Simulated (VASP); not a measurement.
A run of VASP 6.6.1 is set up as follows.

INCAR

```
PREC = Accurate
ENCUT = 500
EDIFF = 1E-7
ISMEAR = -1
SIGMA = 0.08
LREAL = False
LASPH = True
NELM = 200
ALGO = Normal
ISIF = 3
LWAVE = False
LCHARG = False
IBRION = 2
NSW = 100
EDIFFG = -0.002
GGA_COMPAT = False
NELMIN = 4
LMAXMIX = 6
```

The input KPOINTS:

```
Automatic mesh
0
Gamma
  10 10 10
```

File POSCAR:

```
LaZn
1.0
    3.7500000000      0.0000000000      0.0000000000
    0.0000000000      3.7500000000      0.0000000000
    0.0000000000      0.0000000000      3.7500000000
La Zn
1 1
Direct
    0.5000000000      0.5000000000      0.5000000000
    0.0000000000      0.0000000000      0.0000000000
```

Potentials or basis: VASP PAW LDA potentials, release 64 (La, Zn).

Launch:

```bash
$ cat potpaw_LDA.64/La/POTCAR potpaw_LDA.64/Zn/POTCAR > POTCAR
$ mpirun -np 1 vasp_std > vasp.out
```

(1) Predict the space group after relaxing (to 0.1 Å).

(2) What does it give for the relaxed volume?

(3) Estimate the band gap on the k mesh.

(4) What does it give for the relaxed cell?

## Answers

(1) Pm-3m (No. 221).

(2) 24.26 Å³/atom.

(3) zero (an odd number of electrons rules out a gap without spin polarisation).

(4) a = 3.647 Å, b = 3.647 Å, c = 3.647 Å, α = 90.00°, β = 90.00°, γ = 90.00°.

Caveat: spin-orbit coupling is left out, which moves the levels of the heavy elements.

The LDA cell relaxation behind this (2 atoms in its input) took 2.6 min on one MPI rank of Intel Xeon 8481C. The host was shared with other jobs.
